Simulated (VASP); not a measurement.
# Ti2Tl (Fm-3m) in VASP: single point with PBE

Aim: the single point of Ti2Tl with PBE.

Everything below comes from runs of VASP 6.6.1. Logs are shortened: lines on timing, memory, paths and dates and some standing lists are left out, and cuts for length are marked.

## (1) The cell of the first run

Symmetry: Fm-3m, No. 225, cubic system. Conventional cell: a = 6.518 Å, b = 6.518 Å, c = 6.518 Å, α = 90.00°, β = 90.00°, γ = 90.00°. Within 3.7 Å of Ti (site symmetry -43m) lie 4 Tl at 2.82 Å and 6 Ti at 3.26 Å. Tl (site symmetry m-3m) has 8 Ti at 2.82 Å within 3.7 Å.

The cell was built from a structure type or drawn by symmetry, and may not be a known phase.

## (2) Single point, PBE, collinear spin

Input file INCAR:

```
SYSTEM = Ti2Tl
PREC = Accurate ; ENCUT = 520
EDIFF = 1E-7 ; ISMEAR = 0
SIGMA = 0.1 ; LREAL = .FALSE.
LASPH = .TRUE. ; NELM = 150
ALGO = Normal ; ISIF = 2
LWAVE = .FALSE. ; LCHARG = .FALSE.
ISPIN = 2 ; MAGMOM = 0.88 0.88 0
LORBIT = 11 ; LMAXMIX = 4
GGA = PE ; NBANDS = 30
```

Input file KPOINTS:

```
Automatic mesh
0
G
  12 12 12
  0 0 0
```

Input file POSCAR:

```
Ti2Tl
1.0
    0.0000000000      3.2588021615      3.2588021615
    3.2588021615      0.0000000000      3.2588021615
    3.2588021615      3.2588021615      0.0000000000
Ti Tl
2 1
Direct
    0.2500000000      0.2500000000      0.2500000000
    0.7500000000      0.7500000000      0.7500000000
    0.0000000000      0.0000000000      0.0000000000
```

Potentials or basis: VASP PAW PBE potentials, release 64 (Ti_sv, Tl_d).

The run is started by

```
$ cat potpaw_PBE.64/Ti_sv/POTCAR potpaw_PBE.64/Tl_d/POTCAR > POTCAR
$ mpirun -np 1 vasp_std > vasp.out
```

OUTCAR:

```text
SYSTEM = Ti2Tl
   PREC = Accurate
   ENCUT = 520
   EDIFF = 1E-7
   ISMEAR = 0
   LREAL = .FALSE.
   LASPH = .TRUE.
   NELM = 150
   ISIF = 2
   ISPIN = 2
   LORBIT = 11
   GGA = PE

 ion  position               nearest neighbor table
   1  0.250  0.250  0.250-   3 2.82   3 2.82   3 2.82   3 2.82
   2  0.750  0.750  0.750-   3 2.82   3 2.82   3 2.82   3 2.82
   3  0.000  0.000  0.000-   2 2.82   2 2.82   2 2.82   1 2.82   1 2.82   1 2.82   2 2.82   1 2.82

  LATTYP: Found a face centered cubic cell.
 ALAT       =     6.5176043230

  Lattice vectors:

 A1 = (   0.0000000000,   3.2588021615,   3.2588021615)
 A2 = (   3.2588021615,   0.0000000000,   3.2588021615)
 A3 = (   3.2588021615,   3.2588021615,   0.0000000000)

Analysis of symmetry for initial positions (statically):
=====================================================================
 Subroutine PRICEL returns:
 Original cell was already a primitive cell.

 Routine SETGRP: Setting up the symmetry group for a
 face centered cubic supercell.

 Subroutine GETGRP returns: Found 48 space group operations
 (whereof 48 operations were pure point group operations)
 out of a pool of 48 trial point group operations.

The static configuration has the point symmetry O_h .

Analysis of symmetry for dynamics (positions and initial velocities):
=====================================================================
 Subroutine PRICEL returns:
 Original cell was already a primitive cell.

 Routine SETGRP: Setting up the symmetry group for a
 face centered cubic supercell.

 Subroutine GETGRP returns: Found 48 space group operations
 (whereof 48 operations were pure point group operations)
 out of a pool of 48 trial point group operations.

The dynamic configuration has the point symmetry O_h .

Analysis of structural, dynamic, and magnetic symmetry:
=====================================================================
 Subroutine PRICEL returns:
 Original cell was already a primitive cell.

 Routine SETGRP: Setting up the symmetry group for a
 face centered cubic supercell.

 Subroutine GETGRP returns: Found 48 space group operations
 (whereof 48 operations were pure point group operations)
 out of a pool of 48 trial point group operations.

The overall configuration has the point symmetry O_h .

 Subroutine INISYM returns: Found 48 space group operations
 (whereof 48 operations are pure point group operations),
 and found     1 'primitive' translations

----------------------------------------------------------------------------------------

                                     Primitive cell

  volume of cell :      69.2156

  direct lattice vectors                    reciprocal lattice vectors
     0.000000000  3.258802161  3.258802161    -0.153430609  0.153430609  0.153430609
     3.258802161  0.000000000  3.258802161     0.153430609 -0.153430609  0.153430609
     3.258802161  3.258802161  0.000000000     0.153430609  0.153430609 -0.153430609

  length of vectors
     4.608642214  4.608642214  4.608642214     0.265749610  0.265749610  0.265749610

  position of ions in fractional coordinates (direct lattice)
     0.250000000  0.250000000  0.250000000
     0.750000000  0.750000000  0.750000000
     0.000000000  0.000000000  0.000000000

  ion indices of the primitive-cell ions
   primitive index   ion index
                 1           1
                 2           2
                 3           3

----------------------------------------------------------------------------------------

 KPOINTS: Automatic mesh

Automatic generation of k-mesh.
 Grid dimensions read from file:
 generate k-points for:   12   12   12

 Generating k-lattice:

  Cartesian coordinates                     Fractional coordinates (reciprocal lattice)
    -0.012785884  0.012785884  0.012785884     0.083333333  0.000000000  0.000000000
     0.012785884 -0.012785884  0.012785884     0.000000000  0.083333333  0.000000000
     0.012785884  0.012785884 -0.012785884     0.000000000  0.000000000  0.083333333

  Length of vectors
     0.022145801  0.022145801  0.022145801

  Shift w.r.t. Gamma in fractional coordinates (k-lattice)
     0.000000000  0.000000000  0.000000000

 Subroutine IBZKPT returns following result:
 ===========================================

 Found     72 irreducible k-points:

 Following reciprocal coordinates:
            Coordinates               Weight
  0.000000  0.000000  0.000000      1.000000
  0.083333  0.000000  0.000000      8.000000
  0.166667  0.000000  0.000000      8.000000
  0.250000  0.000000  0.000000      8.000000
  0.333333  0.000000  0.000000      8.000000
  0.416667  0.000000  0.000000      8.000000
[... 16 lines left out ...]
  0.500000  0.166667  0.000000     24.000000
 -0.416667  0.166667  0.000000     24.000000
 [... further k-points ...]
   k-points           NKPTS =     72   k-points in BZ     NKDIM =     72   number of bands    NBANDS=     30
   number of dos      NEDOS =    301   number of ions     NIONS =      3
   total plane-waves  NPLWV =  46656
   dimension x,y,z NGX =    36 NGY =   36 NGZ =   36
   dimension x,y,z NGXF=    72 NGYF=   72 NGZF=   72
   ions per type =               2   1
   NGX,Y,Z   is equivalent  to a cutoff of  12.99, 12.99, 12.99 a.u.
   NGXF,Y,Z  is equivalent  to a cutoff of  25.97, 25.97, 25.97 a.u.
 SYSTEM =  Ti2Tl
   PREC   = accura    normal or accurate (medium, high low for compatibility)
   ISTART =      0    job   : 0-new  1-cont  2-samecut
   ICHARG =      2    charge: 1-file 2-atom 10-const
   ISPIN  =      2    spin polarized calculation?
   LNONCOLLINEAR =      F non collinear calculations
   LSORBIT =      F    spin-orbit coupling
   LASPH  =      T    aspherical Exc in radial PAW
   ENCUT  =  520.0 eV  38.22 Ry    6.18 a.u.   8.57  8.57  8.57*2*pi/ulx,y,z
   NELM   =    150;   NELMIN=  2; NELMDL= -5     # of ELM steps
   EDIFF  = 0.1E-06   stopping-criterion for ELM
   LREAL  =      F    real-space projection
   EDIFFG = 0.1E-05   stopping-criterion for IOM
   NSW    =      0    number of steps for IOM
   IBRION =     -1    ionic relax: 0-MD 1-quasi-New 2-CG
   NFREE  =      0    steps in history (QN), initial steepest desc. (CG)
   ISIF   =      2    stress and relaxation
   ISYM   =      2    0-nonsym 1-usesym 2-fastsym
   POTIM  = 0.5000    time-step for ionic-motion
   TEBEG  =    0.0;   TEEND  =   0.0 temperature during run
   PSTRESS=    0.0 pullay stress
   NELECT =      37.0000    total number of electrons
   NUPDOWN=      -1.0000    fix difference up-down
   EMIN   =  10.00;   EMAX   =-10.00  energy-range for DOS
   EFERMI =   0.00;   METHOD = LEGACY
   ISMEAR =     0;   SIGMA  =   0.10  broadening in eV -4-tet -1-fermi 0-gaus
   EFERMI_NEDOS =   21; number of points for ismear=-14 and -15
   IALGO  =     38    algorithm
   IMIX   =      4    mixing-type and parameters
     AMIX     =   0.40;   BMIX     =  1.00
     AMIX_MAG =   1.60;   BMIX_MAG =  1.00
  volume/ion in A,a.u.               =      23.07       155.70
  Fermi-wavevector in a.u.,A,eV,Ry     =   1.328640  2.510766 24.018160  1.765285
  Thomas-Fermi vector in A             =   2.457863
   LORBIT       =     11    0 simple, 1 ext, 2 COOP (PROOUT), +10 PAW based schemes
   GGA     = PE    functional components
   LHFCALC =     F    Hartree Fock is set to
   AEXX    =    0.0000 exact exchange contribution
   IVDW    =     0    specifies the selected vdW correction
   LEPSILON=     F    determine dielectric tensor
   LRPA    =     F    only Hartree local field effects (RPA)
 spin polarized calculation
 Gauss-broadening in eV      SIGMA  =   0.10
  energy-cutoff  :      520.00
  volume of cell :       69.22
 maximum number of plane-waves:      1892
 NGX is ok and might be reduce to    36
   NGX = 17   NGY = 17   NGZ = 17

 number of electron      36.9999997 magnetization       2.0809044

 Free energy of the ion-electron system (eV)
  ---------------------------------------------------
  ext. energy  EPLUGINS =         0.00000000
  ---------------------------------------------------
  free energy    TOTEN  =       -16.25153199 eV

  energy without entropy =      -16.23928403  energy(sigma->0) =      -16.24540801

 E-fermi :   6.6103     XC(G=0): -10.4053

 val. band max:        6.6070796934   @ k =  -0.3333   0.2500   0.0833
 cond. band min:       6.6395348562   @ k =   0.5000   0.2500   0.0833
 fundamental gap:      0.0324551628
 Fermi energy:         6.6103316405

 spin component 1

 k-point     1 :       0.0000    0.0000    0.0000
  band No.  band energies     occupation
      1     -51.0331      1.00000
      2     -51.0034      1.00000
      3     -27.3235      1.00000
      4     -27.3235      1.00000
      5     -27.3235      1.00000
      6     -27.2272      1.00000
[... 22 lines left out ...]
     29      12.8271      0.00000
     30      12.8271      0.00000

 k-point     2 :       0.0833    0.0000    0.0000
  band No.  band energies     occupation
      1     -51.0326      1.00000
      2     -51.0039      1.00000
      3     -27.3219      1.00000
      4     -27.3219      1.00000
      5     -27.3219      1.00000
      6     -27.2293      1.00000
[... 22 lines left out ...]
     29      12.9906      0.00000
     30      12.9906      0.00000

 k-point     3 :       0.1667    0.0000    0.0000
  band No.  band energies     occupation
      1     -51.0311      1.00000
      2     -51.0054      1.00000
      3     -27.3172      1.00000
      4     -27.3172      1.00000
      5     -27.3172      1.00000
      6     -27.2353      1.00000
[... 682 lines left out ...]
     29      13.7539      0.00000
     30      14.7117      0.00000

 k-point    24 :      -0.4167    0.1667    0.0000
  band No.  band energies     occupation
      1     -51.0190      1.00000
      2     -51.0171      1.00000
      3     -27.3218      1.00000
      4     -27.2963      1.00000
      5     -27.2929      1.00000
      6     -27.2593      1.00000
[... 22 lines left out ...]
     29      13.6184      0.00000
     30      14.5567      0.00000

 [... further k-points ...]

 spin component 2

 k-point     1 :       0.0000    0.0000    0.0000
  band No.  band energies     occupation
      1     -50.2730      1.00000
      2     -50.2439      1.00000
      3     -26.5589      1.00000
      4     -26.5589      1.00000
      5     -26.5589      1.00000
      6     -26.4662      1.00000
[... 22 lines left out ...]
     29      13.0114      0.00000
     30      13.0114      0.00000

 k-point     2 :       0.0833    0.0000    0.0000
  band No.  band energies     occupation
      1     -50.2724      1.00000
      2     -50.2444      1.00000
      3     -26.5574      1.00000
      4     -26.5574      1.00000
      5     -26.5573      1.00000
      6     -26.4683      1.00000
[... 22 lines left out ...]
     29      13.3309      0.00000
     30      13.3309      0.00000

 k-point     3 :       0.1667    0.0000    0.0000
  band No.  band energies     occupation
      1     -50.2710      1.00000
      2     -50.2459      1.00000
      3     -26.5528      1.00000
      4     -26.5528      1.00000
      5     -26.5528      1.00000
      6     -26.4742      1.00000
[... 682 lines left out ...]
     29      14.1426      0.00000
     30      15.1296      0.00000

 k-point    24 :      -0.4167    0.1667    0.0000
  band No.  band energies     occupation
      1     -50.2592      1.00000
      2     -50.2573      1.00000
      3     -26.5582      1.00000
      4     -26.5334      1.00000
      5     -26.5297      1.00000
      6     -26.4968      1.00000
[... 22 lines left out ...]
     29      13.9496      0.00000
     30      15.0123      0.00000

 [... further k-points ...]

------------------------ aborting loop because EDIFF is reached ----------------------------------------

  FORCE on cell =-STRESS in cart. coord.  units (eV):
  Direction    XX          YY          ZZ          XY          YZ          ZX
  --------------------------------------------------------------------------------------
  -------------------------------------------------------------------------------------
  Total       -0.0172094     -0.0172094     -0.0172094      0.0000000     -0.0000000     -0.0000000
  in kB       -0.3983571     -0.3983571     -0.3983571      0.0000000     -0.0000000     -0.0000000
  external PRESSURE =      -0.3983571 kB  Pullay stress =       0.0000000 kB

 VOLUME and BASIS-vectors are now :
 -----------------------------------------------------------------------------
  energy-cutoff  :      520.00
  volume of cell :       69.22
      direct lattice vectors                 reciprocal lattice vectors
     0.000000000  3.258802161  3.258802161    -0.153430609  0.153430609  0.153430609
     3.258802161  0.000000000  3.258802161     0.153430609 -0.153430609  0.153430609
     3.258802161  3.258802161  0.000000000     0.153430609  0.153430609 -0.153430609

 POSITION                                       TOTAL-FORCE (eV/Angst)
 -----------------------------------------------------------------------------------
      1.62940      1.62940      1.62940         0.000000      0.000000     -0.000000
      4.88820      4.88820      4.88820        -0.000000     -0.000000      0.000000
      0.00000      0.00000      0.00000         0.000000     -0.000000      0.000000
 -----------------------------------------------------------------------------------
    total drift:                                0.000000      0.000000      0.000000

  FREE ENERGIE OF THE ION-ELECTRON SYSTEM (eV)
  ---------------------------------------------------
  free  energy   TOTEN  =       -16.2515319938 eV

  energy  without entropy=      -16.2392840301  energy(sigma->0) =      -16.24540801

 total charge

# of ion       s       p       d       tot
------------------------------------------
    1        2.177   6.076   1.846  10.098
    2        2.177   6.076   1.846  10.098
    3        1.045   1.013   9.561  11.619
--------------------------------------------------
tot          5.398  13.165  13.253  31.816

 magnetization (x)

# of ion       s       p       d       tot
------------------------------------------
    1        0.006   0.015   0.779   0.800
    2        0.006   0.015   0.779   0.800
    3       -0.014  -0.049   0.034  -0.030
--------------------------------------------------
tot         -0.002  -0.020   1.592   1.570
```

It took 3.7 min on 1 thread of AMD EPYC 9R45 (Zen 5), shared host; peak memory 0.36 GiB.

Results:

```
Free energy                                           : -16.2515 eV
Pressure                                              : 0.0 GPa
Net moment                                            : 2.08 μB per cell
Site moments                                          : Ti +0.80; Tl -0.03 μB
Valence electrons inside the program's atomic spheres : Ti 10.10; Tl 11.62
```

Caveat: spin-orbit coupling is left out, which moves the levels of the heavy elements.
